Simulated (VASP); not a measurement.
# Sn3PbSe4 (I4/mmm) in VASP: single point with PBE

Aim: the single point of Sn3PbSe4 with PBE.

Everything below comes from runs of VASP 6.6.1. Logs are shortened: lines on timing, memory, paths and dates and some standing lists are left out, and cuts for length are marked.

**1. The cell of the first run**

Symmetry: I4/mmm, No. 139, tetragonal system. Conventional cell: a = 6.104 Å, b = 6.104 Å, c = 12.209 Å, α = 90.00°, β = 90.00°, γ = 90.00°. Within 4.0 Å of Sn (site symmetry -4m2) lie 6 Se at 3.05 Å. Within 4.0 Å of Sn (site symmetry 4/mmm) lie 6 Se at 3.01 to 3.05 Å. Within 4.0 Å of Pb (site symmetry 4/mmm) lie 6 Se at 3.05 to 3.10 Å. Se (site symmetry 4mm) has 5 Sn at 3.01 to 3.05 Å and 1 Pb at 3.10 Å within 4.0 Å. Within 4.0 Å of Se (site symmetry mmm) lie 4 Sn at 3.05 Å and 2 Pb at 3.05 Å.

**2. Single point, PBE**

Input file INCAR:

```
SYSTEM = Sn3PbSe4
PREC = Accurate
ENCUT = 520
EDIFF = 1E-6
ISMEAR = 0
SIGMA = 0.01
LREAL = .False.
LASPH = .True.
NELM = 80
ALGO = Normal
ISIF = 2
LWAVE = .False.
LCHARG = .True.
GGA = PE
LELF = .True.
LVHAR = .True.
NBANDS = 50
```

Input file KPOINTS:

```
regular mesh
0
Gamma
  8 8 8
  0 0 0
```

Input file POSCAR:

```
Sn3PbSe4
1.0
   -3.0520320748      3.0520320748      6.1044418166
    3.0520320748     -3.0520320748      6.1044418166
    3.0520320748      3.0520320748     -6.1044418166
Sn Pb Se
3 1 4
Direct
    0.7500000000      0.2500000000      0.5000000000
    0.5000000000      0.5000000000      0.0000000000
    0.2500000000      0.7500000000      0.5000000000
    0.0000000000      0.0000000000      0.0000000000
    0.7464023843      0.7464023843      0.0000000000
    0.5000000000      0.0000000000      0.5000000000
    0.2535976157      0.2535976157      0.0000000000
    0.0000000000      0.5000000000      0.5000000000
```

Potentials or basis: VASP PAW PBE potentials, release 64 (Sn_d, Pb_d, Se).

Run with:

```
$ cat potpaw_PBE.64/Sn_d/POTCAR potpaw_PBE.64/Pb_d/POTCAR potpaw_PBE.64/Se/POTCAR > POTCAR
$ mpirun -np 1 vasp_std > vasp.out
```

OUTCAR:

```text
SYSTEM = Sn3PbSe4
   PREC = Accurate
   ENCUT = 520
   EDIFF = 1E-6
   ISMEAR = 0
   LREAL = .False.
   LASPH = .True.
   NELM = 80
   ISIF = 2
   GGA = PE

 ion  position               nearest neighbor table
   1  0.750  0.250  0.500-   6 3.05   8 3.05   7 3.05   5 3.05   7 3.05   5 3.05
   2  0.500  0.500  0.000-   5 3.01   7 3.01   6 3.05   8 3.05   6 3.05   8 3.05
   3  0.250  0.750  0.500-   6 3.05   8 3.05   7 3.05   5 3.05   7 3.05   5 3.05
   4  0.000  0.000  0.000-   6 3.05   8 3.05   8 3.05   6 3.05   7 3.10   5 3.10
   5  0.746  0.746  0.000-   2 3.01   1 3.05   3 3.05   1 3.05   3 3.05   4 3.10
   6  0.500  0.000  0.500-   2 3.05   4 3.05   2 3.05   4 3.05   3 3.05   1 3.05
   7  0.254  0.254  0.000-   2 3.01   1 3.05   3 3.05   3 3.05   1 3.05   4 3.10
   8  0.000  0.500  0.500-   2 3.05   4 3.05   4 3.05   2 3.05   3 3.05   1 3.05

  LATTYP: Found a body centered tetragonal cell.
 ALAT       =     6.1040641496
 C/A-ratio  =     2.0001237428

  Lattice vectors:

 A1 = (  -3.0520320748,   3.0520320748,   6.1044418166)
 A2 = (   3.0520320748,  -3.0520320748,   6.1044418166)
 A3 = (   3.0520320748,   3.0520320748,  -6.1044418166)

Analysis of symmetry for initial positions (statically):
=====================================================================
 Subroutine PRICEL returns:
 Original cell was already a primitive cell.

 Routine SETGRP: Setting up the symmetry group for a
 body centered tetragonal supercell.

 Subroutine GETGRP returns: Found 16 space group operations
 (whereof 16 operations were pure point group operations)
 out of a pool of 16 trial point group operations.

The static configuration has the point symmetry D_4h.

Analysis of symmetry for dynamics (positions and initial velocities):
=====================================================================
 Subroutine PRICEL returns:
 Original cell was already a primitive cell.

 Routine SETGRP: Setting up the symmetry group for a
 body centered tetragonal supercell.

 Subroutine GETGRP returns: Found 16 space group operations
 (whereof 16 operations were pure point group operations)
 out of a pool of 16 trial point group operations.

The dynamic configuration has the point symmetry D_4h.

 Subroutine INISYM returns: Found 16 space group operations
 (whereof 16 operations are pure point group operations),
 and found     1 'primitive' translations

----------------------------------------------------------------------------------------

                                     Primitive cell

  volume of cell :     227.4491

  direct lattice vectors                    reciprocal lattice vectors
    -3.052032075  3.052032075  6.104441817     0.000000000  0.163825277  0.081907571
     3.052032075 -3.052032075  6.104441817     0.163825277  0.000000000  0.081907571
     3.052032075  3.052032075 -6.104441817     0.163825277  0.163825277  0.000000000

  length of vectors
     7.476229629  7.476229629  7.476229629     0.183159962  0.183159962  0.231683929

  position of ions in fractional coordinates (direct lattice)
     0.750000000  0.250000000  0.500000000
     0.500000000  0.500000000  0.000000000
     0.250000000  0.750000000  0.500000000
     0.000000000  0.000000000  0.000000000
     0.746402384  0.746402384  0.000000000
     0.500000000  0.000000000  0.500000000
     0.253597616  0.253597616  0.000000000
     0.000000000  0.500000000  0.500000000

  ion indices of the primitive-cell ions
   primitive index   ion index
                 1           1
                 2           2
                 3           3
                 4           4
                 5           5
                 6           6
                 7           7
                 8           8

----------------------------------------------------------------------------------------

 KPOINTS: regular mesh

Automatic generation of k-mesh.
 Grid dimensions read from file:
 generate k-points for:    8    8    8

 Generating k-lattice:

  Cartesian coordinates                     Fractional coordinates (reciprocal lattice)
     0.000000000  0.020478160  0.010238446     0.125000000  0.000000000  0.000000000
     0.020478160  0.000000000  0.010238446     0.000000000  0.125000000  0.000000000
     0.020478160  0.020478160  0.000000000     0.000000000  0.000000000  0.125000000

  Length of vectors
     0.022894995  0.022894995  0.028960491

  Shift w.r.t. Gamma in fractional coordinates (k-lattice)
     0.000000000  0.000000000  0.000000000

 Subroutine IBZKPT returns following result:
 ===========================================

 Found     59 irreducible k-points:

 Following reciprocal coordinates:
            Coordinates               Weight
  0.000000  0.000000  0.000000      1.000000
  0.125000 -0.000000  0.000000      8.000000
  0.250000 -0.000000  0.000000      8.000000
  0.375000  0.000000  0.000000      8.000000
  0.500000 -0.000000  0.000000      4.000000
  0.125000  0.125000  0.000000      8.000000
[... 16 lines left out ...]
  0.250000  0.125000  0.125000     16.000000
  0.375000  0.125000  0.125000      8.000000
 [... further k-points ...]
   k-points           NKPTS =     59   k-points in BZ     NKDIM =     59   number of bands    NBANDS=     50
   number of dos      NEDOS =    301   number of ions     NIONS =      8
   total plane-waves  NPLWV = 175616
   dimension x,y,z NGX =    56 NGY =   56 NGZ =   56
   dimension x,y,z NGXF=   112 NGYF=  112 NGZF=  112
   ions per type =               3   1   4
   NGX,Y,Z   is equivalent  to a cutoff of  12.45, 12.45, 12.45 a.u.
   NGXF,Y,Z  is equivalent  to a cutoff of  24.90, 24.90, 24.90 a.u.
 SYSTEM =  Sn3PbSe4
   PREC   = accura    normal or accurate (medium, high low for compatibility)
   ISTART =      0    job   : 0-new  1-cont  2-samecut
   ICHARG =      2    charge: 1-file 2-atom 10-const
   ISPIN  =      1    spin polarized calculation?
   LNONCOLLINEAR =      F non collinear calculations
   LSORBIT =      F    spin-orbit coupling
   LASPH  =      T    aspherical Exc in radial PAW
   ENCUT  =  520.0 eV  38.22 Ry    6.18 a.u.  13.90 13.90 13.90*2*pi/ulx,y,z
   NELM   =     80;   NELMIN=  2; NELMDL= -5     # of ELM steps
   EDIFF  = 0.1E-05   stopping-criterion for ELM
   LREAL  =      F    real-space projection
   EDIFFG = 0.1E-04   stopping-criterion for IOM
   NSW    =      0    number of steps for IOM
   IBRION =     -1    ionic relax: 0-MD 1-quasi-New 2-CG
   NFREE  =      0    steps in history (QN), initial steepest desc. (CG)
   ISIF   =      2    stress and relaxation
   ISYM   =      2    0-nonsym 1-usesym 2-fastsym
   POTIM  = 0.5000    time-step for ionic-motion
   TEBEG  =    0.0;   TEEND  =   0.0 temperature during run
   PSTRESS=    0.0 pullay stress
   NELECT =      80.0000    total number of electrons
   NUPDOWN=      -1.0000    fix difference up-down
   EMIN   =  10.00;   EMAX   =-10.00  energy-range for DOS
   EFERMI =   0.00;   METHOD = LEGACY
   ISMEAR =     0;   SIGMA  =   0.01  broadening in eV -4-tet -1-fermi 0-gaus
   EFERMI_NEDOS =   21; number of points for ismear=-14 and -15
   IALGO  =     38    algorithm
   IMIX   =      4    mixing-type and parameters
     AMIX     =   0.40;   BMIX     =  1.00
     AMIX_MAG =   1.60;   BMIX_MAG =  1.00
  volume/ion in A,a.u.               =      28.43       191.86
  Fermi-wavevector in a.u.,A,eV,Ry     =   1.155607  2.183780 18.169591  1.335427
  Thomas-Fermi vector in A             =   2.292234
   LORBIT       =      0    0 simple, 1 ext, 2 COOP (PROOUT), +10 PAW based schemes
   GGA     = PE    functional components
   LHFCALC =     F    Hartree Fock is set to
   AEXX    =    0.0000 exact exchange contribution
   IVDW    =     0    specifies the selected vdW correction
   LEPSILON=     F    determine dielectric tensor
   LRPA    =     F    only Hartree local field effects (RPA)
 non-spin polarized calculation
 Gauss-broadening in eV      SIGMA  =   0.01
  energy-cutoff  :      520.00
  volume of cell :      227.45
 maximum number of plane-waves:      6160
   NGX = 27   NGY = 27   NGZ = 27

 number of electron      80.0000010 magnetization

 Free energy of the ion-electron system (eV)
  ---------------------------------------------------
  ext. energy  EPLUGINS =         0.00000000
  ---------------------------------------------------
  free energy    TOTEN  =       -32.81312438 eV

  energy without entropy =      -32.81312438  energy(sigma->0) =      -32.81312438

 E-fermi :   5.2924     XC(G=0):  -9.4482

 val. band max:        5.2478865663   @ k =   0.5000   0.5000   0.0000
 cond. band min:       5.3989096631   @ k =   0.5000   0.5000   0.0000
 fundamental gap:      0.1510230969
 Fermi energy:         5.2923799413

 k-point     1 :       0.0000    0.0000    0.0000
  band No.  band energies     occupation
      1     -16.4469      2.00000
      2     -16.4437      2.00000
      3     -16.4385      2.00000
      4     -16.4306      2.00000
      5     -16.4306      2.00000
      6     -16.4296      2.00000
[... 42 lines left out ...]
     49       9.9337      0.00000
     50       9.9354      0.00000

 k-point     2 :       0.1250   -0.0000    0.0000
  band No.  band energies     occupation
      1     -16.4462      2.00000
      2     -16.4430      2.00000
      3     -16.4379      2.00000
      4     -16.4307      2.00000
      5     -16.4306      2.00000
      6     -16.4301      2.00000
[... 42 lines left out ...]
     49       9.8259      0.00000
     50       9.9032      0.00000

 k-point     3 :       0.2500   -0.0000    0.0000
  band No.  band energies     occupation
      1     -16.4440      2.00000
      2     -16.4410      2.00000
      3     -16.4360      2.00000
      4     -16.4316      2.00000
      5     -16.4307      2.00000
      6     -16.4306      2.00000
[... 42 lines left out ...]
     49       9.2115      0.00000
     50       9.4399      0.00000

 k-point     4 :       0.3750    0.0000    0.0000
  band No.  band energies     occupation
      1     -16.4409      2.00000
      2     -16.4386      2.00000
      3     -16.4334      2.00000
      4     -16.4333      2.00000
      5     -16.4332      2.00000
      6     -16.4305      2.00000
[... 999 lines left out ...]
 k-point    23 :       0.2500    0.1250    0.1250
  band No.  band energies     occupation
      1     -16.4395      2.00000
      2     -16.4386      2.00000
      3     -16.4353      2.00000
      4     -16.4336      2.00000
      5     -16.4312      2.00000
      6     -16.4305      2.00000
[... 42 lines left out ...]
     49       8.4573      0.00000
     50       8.4873      0.00000

 k-point    24 :       0.3750    0.1250    0.1250
  band No.  band energies     occupation
      1     -16.4379      2.00000
      2     -16.4372      2.00000
      3     -16.4360      2.00000
      4     -16.4357      2.00000
      5     -16.4310      2.00000
      6     -16.4308      2.00000
[... 42 lines left out ...]
     49       8.2547      0.00000
     50       8.3495      0.00000

 [... further k-points ...]
[... 5 lines left out ...]
  --------------------------------------------------------------------------------------
  -------------------------------------------------------------------------------------
  Total       -0.0171160     -0.0171160     -0.0600031      0.0000000     -0.0000000      0.0000000
  in kB       -0.1205670     -0.1205670     -0.4226689      0.0000000     -0.0000000      0.0000000
  external PRESSURE =      -0.2212676 kB  Pullay stress =       0.0000000 kB

 VOLUME and BASIS-vectors are now :
 -----------------------------------------------------------------------------
  energy-cutoff  :      520.00
  volume of cell :      227.45
      direct lattice vectors                 reciprocal lattice vectors
    -3.052032075  3.052032075  6.104441817     0.000000000  0.163825277  0.081907571
     3.052032075 -3.052032075  6.104441817     0.163825277  0.000000000  0.081907571
     3.052032075  3.052032075 -6.104441817     0.163825277  0.163825277  0.000000000

 POSITION                                       TOTAL-FORCE (eV/Angst)
 -----------------------------------------------------------------------------------
     -0.00000      3.05203      3.05222        -0.000000     -0.000000     -0.000000
      0.00000      0.00000      6.10444        -0.000000     -0.000000     -0.000000
      3.05203     -0.00000      3.05222        -0.000000     -0.000000     -0.000000
      0.00000      0.00000      0.00000        -0.000000     -0.000000     -0.000000
      0.00000      0.00000      9.11274         0.000000      0.000000      0.000436
      0.00000      3.05203      0.00000        -0.000000     -0.000000     -0.000000
      0.00000      0.00000      3.09614         0.000000      0.000000     -0.000436
      3.05203      0.00000      0.00000        -0.000000     -0.000000     -0.000000
 -----------------------------------------------------------------------------------
    total drift:                               -0.000000     -0.000000      0.000000

  FREE ENERGIE OF THE ION-ELECTRON SYSTEM (eV)
  ---------------------------------------------------
  free  energy   TOTEN  =       -32.8131243798 eV

  energy  without entropy=      -32.8131243798  energy(sigma->0) =      -32.81312438
```

Wall time 21 min (1 thread of Intel Xeon 8481C, shared host); peak memory 0.83 GiB.

Results:

```
Free energy            : -32.8131 eV
Pressure               : 0.0 GPa
Band gap on the k mesh : 0.15 eV
```

Levels at points of the mesh, in eV from the valence-band top:
| k point | band 38 | band 39 | band 40 | band 41 | band 42 | band 43 |
| --- | --- | --- | --- | --- | --- | --- |
| (0.00, 0.00, 0.00) | -2.13 | -0.94 | -0.87 | 1.39 | 1.54 | 3.18 |
| (0.50, 0.00, 0.00) | -1.15 | -0.93 | -0.93 | 1.20 | 1.32 | 1.56 |
| (0.50, 0.50, 0.00) | -0.67 | -0.03 | 0.00 | 0.15 | 0.39 | 1.05 |
| (0.50, 0.50, 0.50) | -2.88 | -1.78 | -1.68 | 1.96 | 2.08 | 3.18 |

Caveat: spin-orbit coupling is left out, which moves the levels of the heavy elements.
